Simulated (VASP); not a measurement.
Wanted: the native input for a VASP 6.6.1 run.

```yaml
Task: single point
Functional: PBE
Potentials_or_basis: VASP PAW PBE potentials, release 64 (Ac, Sb)
Cutoff: 520 eV
k_mesh: 6 × 6 × 4
Occupations: gaussian, width 0.05 eV
Spin: no spin polarisation
Dipole_correction: no
Further_INCAR_settings: ALGO = Normal; EDIFF = 1e-06; NBANDS = 15
```

The structure of AcSb lies in POSCAR:

```
AcSb
1.0
    4.7685281941      0.0000000000      0.0000000000
   -2.3842640969      4.1296665547      0.0000000000
    0.0000000000      0.0000000000      4.6538472648
Ac Sb
1 1
Direct
    0.0000000000      0.0000000000      0.0000000000
    0.6666666667      0.3333333333      0.5000000000
```

The input as run:

INCAR

```
SYSTEM = AcSb
  PREC = Accurate
  ENCUT = 520
  EDIFF = 1E-6
  ISMEAR = 0
  SIGMA = 0.05
  LREAL = .FALSE.
  LASPH = .TRUE.
  NELM = 100
  ALGO = Normal
  ISIF = 2
  LWAVE = .FALSE.
  LCHARG = .FALSE.
  GGA = PE
  NBANDS = 15
```

KPOINTS

```
Automatic mesh
0
G
  6 6 4
  0 0 0
```

Potentials or basis: VASP PAW PBE potentials, release 64 (Ac, Sb).

The run is started by

```sh
$ cat potpaw_PBE.64/Ac/POTCAR potpaw_PBE.64/Sb/POTCAR > POTCAR
$ mpirun -np 1 vasp_std > vasp.out
```

It gave:

The pressure is -5.1 GPa. The band gap on the k mesh is 0.14 eV (least direct gap 0.16 eV).

Caveat: the stress differs along the axes, from -9 to -3 GPa; spin-orbit coupling is left out, which moves the levels of the heavy elements.

It took 21 s on 1 thread of AMD EPYC 9R45 (Zen 5), with other jobs on the host, peak memory 0.19 GiB.
